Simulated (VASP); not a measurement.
# Ga2O3 (R-3c) in VASP: vibrations by perturbation theory with LDA

Aim: the vibrations by perturbation theory of Ga2O3 with LDA.

Everything below comes from runs of VASP 6.6.1. Logs are shortened: lines on timing, memory, paths and dates and some standing lists are left out, and cuts for length are marked.

## (1) The cell of the first run

The structure is trigonal, space group R-3c (No. 167). The conventional cell has a = 4.950 Å, b = 4.950 Å, c = 13.306 Å, α = 90.00°, β = 90.00°, γ = 120.00°. Within 2.5 Å of Ga (site symmetry 3) lie 6 O at 1.91 to 2.06 Å. Within 2.7 Å of O (site symmetry 2) lie 4 Ga at 1.91 to 2.06 Å and 4 O at 2.60 to 2.69 Å.

## (2) Vibrations by perturbation theory, LDA

Input file INCAR:

```
SYSTEM = Ga2O3
PREC = Accurate ; ENCUT = 520
EDIFF = 1E-8 ; ISMEAR = 0
SIGMA = 0.01 ; LREAL = .FALSE.
LASPH = .TRUE. ; NELM = 100
ALGO = Normal ; ISIF = 2
LWAVE = .FALSE. ; LCHARG = .FALSE.
IBRION = 8 ; NSW = 1
LEPSILON = .TRUE. ; KPAR = 2
```

Input file KPOINTS:

```
regular mesh
0
G
  5 5 5
  0 0 0
```

Input file POSCAR:

```
Ga2O3
1.0
    2.4749322685      1.4289028114      4.4354506247
   -2.4749322685      1.4289028114      4.4354506247
    0.0000000000     -2.8578056229      4.4354506247
Ga O
4 6
Direct
    0.8557614203      0.8557614203      0.8557614203
    0.6442385797      0.6442385797      0.6442385797
    0.1442385797      0.1442385797      0.1442385797
    0.3557614203      0.3557614203      0.3557614203
    0.7500000000      0.4472111533      0.0527888467
    0.4472111533      0.0527888467      0.7500000000
    0.0527888467      0.7500000000      0.4472111533
    0.2500000000      0.5527888467      0.9472111533
    0.9472111533      0.2500000000      0.5527888467
    0.5527888467      0.9472111533      0.2500000000
```

Potentials or basis: VASP PAW LDA potentials, release 64 (Ga_d, O).

Launch:

```bash
$ cat potpaw_LDA.64/Ga_d/POTCAR potpaw_LDA.64/O/POTCAR > POTCAR
$ mpirun -np 2 vasp_std > vasp.out
```

OUTCAR:

```text
SYSTEM = Ga2O3
   PREC = Accurate
   ENCUT = 520
   EDIFF = 1E-8
   ISMEAR = 0
   LREAL = .FALSE.
   LASPH = .TRUE.
   NELM = 100
   ISIF = 2
   IBRION = 8
   NSW = 1
   LEPSILON = .TRUE.

 ion  position               nearest neighbor table
   1  0.856  0.856  0.856-   9 1.91  10 1.91   8 1.91   5 2.06   6 2.06   7 2.06   2 2.81   3 2.92
                             3 2.92   3 2.92
   2  0.644  0.644  0.644-   8 1.91  10 1.91   9 1.91   7 2.06   6 2.06   5 2.06   1 2.81   4 2.92
                             4 2.92   4 2.92
   3  0.144  0.144  0.144-   7 1.91   6 1.91   5 1.91   8 2.06  10 2.06   9 2.06   4 2.81   1 2.92
                             1 2.92   1 2.92
   4  0.356  0.356  0.356-   5 1.91   6 1.91   7 1.91   9 2.06  10 2.06   8 2.06   3 2.81   2 2.92
                             2 2.92   2 2.92
   5  0.750  0.447  0.053-   4 1.91   3 1.91   1 2.06   2 2.06
   6  0.447  0.053  0.750-   3 1.91   4 1.91   1 2.06   2 2.06
   7  0.053  0.750  0.447-   3 1.91   4 1.91   2 2.06   1 2.06
   8  0.250  0.553  0.947-   2 1.91   1 1.91   3 2.06   4 2.06
   9  0.947  0.250  0.553-   1 1.91   2 1.91   4 2.06   3 2.06
  10  0.553  0.947  0.250-   1 1.91   2 1.91   3 2.06   4 2.06

  LATTYP: Found a trigonal (rhomboedric) cell.
 ALAT       =     5.2763884639
 COS(alpha) =     0.5599691681

[... 1424 lines left out ...]
  3X     4.396382    0.001757    0.000000    1.996845   -2.351141    0.000000  -18.014079    0.003564    0.000000   -0.090038    1.217066    0.000000    5.509536   -0.184303    2.659957    2.316324    2.656985   -1.482672    1.452303   -1.529062   -1.177285    0.562195    0.131565   -0.287568    0.995761    0.242177   -0.147211    0.874771   -0.188608    0.434779
  3Y    -0.001757    4.396382    0.000000    2.351141    1.996845   -0.000000   -0.003564  -18.014079    0.000000   -1.217066   -0.090038   -0.000000   -0.813383    0.675906   -0.176315    2.027905    3.869118   -2.215433   -2.158142    4.733140    2.391748    0.008143    1.059623    0.336012    0.118754    0.626057   -0.417047   -0.312030    0.747047    0.081035
  3Z     0.000000    0.000000   -3.753857    0.000000   -0.000000    4.304390    0.000000    0.000000  -14.554236    0.000000   -0.000000    7.140820    2.180006   -0.159211    1.381135   -1.227883   -1.808335    1.381135   -0.952122    1.967545    1.381135   -0.360828    0.598380    0.906493   -0.337798   -0.611677    0.906493    0.698626    0.013296    0.906493
  4X     1.996845    2.351141    0.000000    4.396382   -0.001757    0.000000   -0.090038   -1.217066    0.000000  -18.014079   -0.003564    0.000000    1.452303    1.529062    1.177285    2.316324   -2.656985    1.482672    5.509536    0.184303   -2.659957    0.995761   -0.242177    0.147211    0.562195   -0.131565    0.287568    0.874771    0.188608   -0.434779
  4Y    -2.351141    1.996845   -0.000000    0.001757    4.396382    0.000000    1.217066   -0.090038   -0.000000    0.003564  -18.014079    0.000000    2.158142    4.733140    2.391748   -2.027905    3.869118   -2.215433    0.813383    0.675906   -0.176315   -0.118754    0.626057   -0.417047   -0.008143    1.059623    0.336012    0.312030    0.747047    0.081035
  4Z    -0.000000   -0.000000    4.304390   -0.000000    0.000000   -3.753857   -0.000000   -0.000000    7.140820    0.000000    0.000000  -14.554236    0.952122    1.967545    1.381135    1.227883   -1.808335    1.381135   -2.180006   -0.159211    1.381135    0.337798   -0.611677    0.906493    0.360828    0.598380    0.906493   -0.698626    0.013296    0.906493
  5X     0.569398    0.008973   -0.362114    1.005999   -0.123277    0.339603    5.512901   -0.813323    2.179281    1.457497    2.161335    0.951578  -16.466789   -0.917115   -4.859194    3.784088   -0.863963    0.101413    1.960927   -0.187201   -0.241486    1.292493    1.016637    2.774420    0.194704   -0.171422    0.438660    0.688782   -0.110644   -1.322161
  5Y     0.128794    1.071993    0.601206   -0.243099    0.635392   -0.614203   -0.180054    0.679221   -0.159421    1.528066    4.734626    1.967023   -0.917115  -15.407797   -2.805457   -1.239804    2.567817   -0.337395    0.188639    4.390979    0.256524    1.016637    0.118582    1.601812    0.174612    0.851633   -1.779960   -0.456678    0.357554    1.269871
  5Z    -0.289124    0.335161    0.905726    0.145696   -0.417969    0.905726    2.661641   -0.175407    1.383770    1.178914    2.392752    1.383770   -4.860704   -2.806329  -12.150538    0.343218    0.080251   -0.564378    0.241108    0.257110   -0.564378    2.773538    1.601303    3.860455   -0.436118   -1.778366    2.419922   -1.758169    0.511493    2.419922
  6X     0.886689   -0.311982    0.701717    0.886689    0.311982   -0.701717    2.317786    2.024754   -1.227703    2.317786   -2.024754    1.227703    3.782843   -1.240523    0.342899  -14.878300    0.000000    0.000000    3.782843    1.240523   -0.342899    0.686019   -0.458273   -1.760820    0.686019    0.458273    1.760820   -0.468374    0.000000    0.000000
  6Y    -0.192161    0.754702    0.012997    0.192161    0.754702    0.012997    2.658023    3.874336   -1.807602   -2.658023    3.874336   -1.807602   -0.864683    2.569063    0.080871    0.000000  -16.996286    5.610914    0.864683    2.569063    0.080871   -0.112239    0.360318    0.510089    0.112239    0.360318    0.510089    0.000000    1.879449   -3.203624
  6Z     0.434820    0.082808    0.905726   -0.434820    0.082808    0.905726   -1.482727   -2.217345    1.383770    1.482727   -2.217345    1.383770    0.102110   -0.337360   -0.564378    0.000000    5.612657  -12.150538   -0.102110   -0.337360   -0.564378   -1.322051    1.266872    2.419922    1.322051    1.266872    2.419922    0.000000   -3.202606    3.860455
  7X     1.005999    0.123277   -0.339603    0.569398   -0.008973    0.362114    1.457497   -2.161335   -0.951578    5.512901    0.813323   -2.179281    1.960927    0.187201    0.241486    3.784088    0.863963   -0.101413  -16.466789    0.917115    4.859194    0.194704    0.171422   -0.438660    1.292493   -1.016637   -2.774420    0.688782    0.110644    1.322161
  7Y     0.243099    0.635392   -0.614203   -0.128794    1.071993    0.601206   -1.528066    4.734626    1.967023    0.180054    0.679221   -0.159421   -0.188639    4.390979    0.256524    1.239804    2.567817   -0.337395    0.917115  -15.407797   -2.805457   -0.174612    0.851633   -1.779960   -1.016637    0.118582    1.601812    0.456678    0.357554    1.269871
  7Z    -0.145696   -0.417969    0.905726    0.289124    0.335161    0.905726   -1.178914    2.392752    1.383770   -2.661641   -0.175407    1.383770   -0.241108    0.257110   -0.564378   -0.343218    0.080251   -0.564378    4.860704   -2.806329  -12.150538    0.436118   -1.778366    2.419922   -2.773538    1.601303    3.860455    1.758169    0.511493    2.419922
  8X     5.512901   -0.813323    2.179281    1.457497    2.161335    0.951578    0.569398    0.008973   -0.362114    1.005999   -0.123277    0.339603    1.292493    1.016637    2.774420    0.688782   -0.110644   -1.322161    0.194704   -0.171422    0.438660  -16.466789   -0.917115   -4.859194    1.960927   -0.187201   -0.241486    3.784088   -0.863963    0.101413
  8Y    -0.180054    0.679221   -0.159421    1.528066    4.734626    1.967023    0.128794    1.071993    0.601206   -0.243099    0.635392   -0.614203    1.016637    0.118582    1.601812   -0.456678    0.357554    1.269871    0.174612    0.851633   -1.779960   -0.917115  -15.407797   -2.805457    0.188639    4.390979    0.256524   -1.239804    2.567817   -0.337395
  8Z     2.661641   -0.175407    1.383770    1.178914    2.392752    1.383770   -0.289124    0.335161    0.905726    0.145696   -0.417969    0.905726    2.773538    1.601303    3.860455   -1.758169    0.511493    2.419922   -0.436118   -1.778366    2.419922   -4.860704   -2.806329  -12.150538    0.241108    0.257110   -0.564378    0.343218    0.080251   -0.564378
  9X     1.457497   -2.161335   -0.951578    5.512901    0.813323   -2.179281    1.005999    0.123277   -0.339603    0.569398   -0.008973    0.362114    0.194704    0.171422   -0.438660    0.688782    0.110644    1.322161    1.292493   -1.016637   -2.774420    1.960927    0.187201    0.241486  -16.466789    0.917115    4.859194    3.784088    0.863963   -0.101413
  9Y    -1.528066    4.734626    1.967023    0.180054    0.679221   -0.159421    0.243099    0.635392   -0.614203   -0.128794    1.071993    0.601206   -0.174612    0.851633   -1.779960    0.456678    0.357554    1.269871   -1.016637    0.118582    1.601812   -0.188639    4.390979    0.256524    0.917115  -15.407797   -2.805457    1.239804    2.567817   -0.337395
  9Z    -1.178914    2.392752    1.383770   -2.661641   -0.175407    1.383770   -0.145696   -0.417969    0.905726    0.289124    0.335161    0.905726    0.436118   -1.778366    2.419922    1.758169    0.511493    2.419922   -2.773538    1.601303    3.860455   -0.241108    0.257110   -0.564378    4.860704   -2.806329  -12.150538   -0.343218    0.080251   -0.564378
 10X     2.317786    2.024754   -1.227703    2.317786   -2.024754    1.227703    0.886689   -0.311982    0.701717    0.886689    0.311982   -0.701717    0.686019   -0.458273   -1.760820   -0.468374    0.000000    0.000000    0.686019    0.458273    1.760820    3.782843   -1.240523    0.342899    3.782843    1.240523   -0.342899  -14.878300    0.000000    0.000000
 10Y     2.658023    3.874336   -1.807602   -2.658023    3.874336   -1.807602   -0.192161    0.754702    0.012997    0.192161    0.754702    0.012997   -0.112239    0.360318    0.510089    0.000000    1.879449   -3.203624    0.112239    0.360318    0.510089   -0.864683    2.569063    0.080871    0.864683    2.569063    0.080871    0.000000  -16.996286    5.610914
 10Z    -1.482727   -2.217345    1.383770    1.482727   -2.217345    1.383770    0.434820    0.082808    0.905726   -0.434820    0.082808    0.905726   -1.322051    1.266872    2.419922    0.000000   -3.202606    3.860455    1.322051    1.266872    2.419922    0.102110   -0.337360   -0.564378   -0.102110   -0.337360   -0.564378    0.000000    5.612657  -12.150538

 Eigenvectors and eigenvalues of the dynamical matrix
   1 f  =   21.059062 THz   132.317991 2PiTHz  702.454706 cm-1    87.093244 meV
   2 f  =   20.688066 THz   129.986952 2PiTHz  690.079601 cm-1    85.558928 meV
   3 f  =   20.688066 THz   129.986952 2PiTHz  690.079601 cm-1    85.558928 meV
   4 f  =   18.654616 THz   117.210407 2PiTHz  622.250997 cm-1    77.149256 meV
   5 f  =   17.116725 THz   107.547554 2PiTHz  570.952481 cm-1    70.789054 meV
   6 f  =   17.067096 THz   107.235724 2PiTHz  569.297027 cm-1    70.583804 meV
[... 19 lines left out ...]
  26 f  =    6.552151 THz    41.168378 2PiTHz  218.556229 cm-1    27.097507 meV
  27 f  =    4.894878 THz    30.755424 2PiTHz  163.275549 cm-1    20.243579 meV
  28 f/i=    0.001733 THz     0.010891 2PiTHz    0.057819 cm-1     0.007169 meV
  29 f/i=    0.010019 THz     0.062950 2PiTHz    0.334194 cm-1     0.041435 meV
  30 f/i=    0.010019 THz     0.062950 2PiTHz    0.334194 cm-1     0.041435 meV

 MACROSCOPIC STATIC DIELECTRIC TENSOR IONIC CONTRIBUTION
 ------------------------------------------------------
           7.630429     0.000000    -0.000000
           0.000000     7.630429    -0.000000
           0.000000    -0.000000    12.635492
 ------------------------------------------------------

 ELASTIC MODULI CONTR FROM IONIC RELAXATION (kBar)
 Direction    XX          YY          ZZ          XY          YZ          ZX
 --------------------------------------------------------------------------------
 XX        -324.8978    222.7414    117.7152      0.0000    129.2855     -0.0000
 YY         222.7414   -324.8978    117.7152      0.0000   -129.2855      0.0000
 ZZ         117.7152    117.7152   -272.5743     -0.0000      0.0000      0.0000
 XY           0.0000     -0.0000     -0.0000   -273.8487     -0.0000    126.8998
 YZ         129.2855   -129.2855      0.0000     -0.0000   -189.4120      0.0000
 ZX          -0.0000      0.0000      0.0000    126.8998      0.0000   -185.0196
 --------------------------------------------------------------------------------

 PIEZOELECTRIC TENSOR IONIC CONTR  for field in x, y, z        (C/m^2)
          XX          YY          ZZ          XY          YZ          ZX
  --------------------------------------------------------------------------------
  x    -0.00000     0.00000     0.00000    -0.00000     0.00000     0.00000
  y    -0.00000     0.00000    -0.00000     0.00000     0.00000    -0.00000
  z     0.00000    -0.00000    -0.00000     0.00000    -0.00000    -0.00000
```

Wall time 38 min (2 MPI ranks of Intel Xeon Platinum 8559C (Emerald Rapids), shared host); peak memory 0.74 GiB.

What came out:

| Quantity | Value |
| --- | --- |
| Electronic dielectric tensor (diagonal) | 4.28, 4.28, 4.15 |
| Born charges (mean of the diagonal) | Ga +3.24; O -2.16 e |
| Highest phonon frequency at Γ, LO-TO splitting left out | 702 cm⁻¹ |

Phonon frequencies in cm⁻¹ (negative: imaginary):
```tsv
q point	frequencies
(0.000, 0.000, 0.000)	0 0 0 163 219 227 227 241 241 282 291 291 323 323 338 338 340 440 440 470 483 483 551 569 569 571 622 690 690 702
```

Electronic dielectric tensor:
```
4.28 0.00 0.00
0.00 4.28 0.00
0.00 0.00 4.15
```

Born effective charge tensors (e):
atom 1, Ga
```
 3.26  0.04  0.00
-0.04  3.26  0.00
 0.00  0.00  3.20
```
atom 2, Ga
```
 3.26 -0.04  0.00
 0.04  3.26  0.00
 0.00  0.00  3.20
```
atom 3, Ga
```
 3.26  0.04  0.00
-0.04  3.26  0.00
 0.00  0.00  3.20
```
atom 4, Ga
```
 3.26 -0.04  0.00
 0.04  3.26  0.00
 0.00  0.00  3.20
```
atom 5, O
```
-2.12  0.09 -0.30
 0.09 -2.23 -0.17
-0.44 -0.25 -2.13
```
atom 6, O
```
-2.28  0.00  0.00
 0.00 -2.06  0.34
 0.00  0.51 -2.13
```
atom 7, O
```
-2.12 -0.09  0.30
-0.09 -2.23 -0.17
 0.44 -0.25 -2.13
```
atom 8, O
```
-2.12  0.09 -0.30
 0.09 -2.23 -0.17
-0.44 -0.25 -2.13
```
atom 9, O
```
-2.12 -0.09  0.30
-0.09 -2.23 -0.17
 0.44 -0.25 -2.13
```
atom 10, O
```
-2.28  0.00  0.00
 0.00 -2.06  0.34
 0.00  0.51 -2.13
```

Caveat: the cell stands under pressure or tension, which shifts response properties.
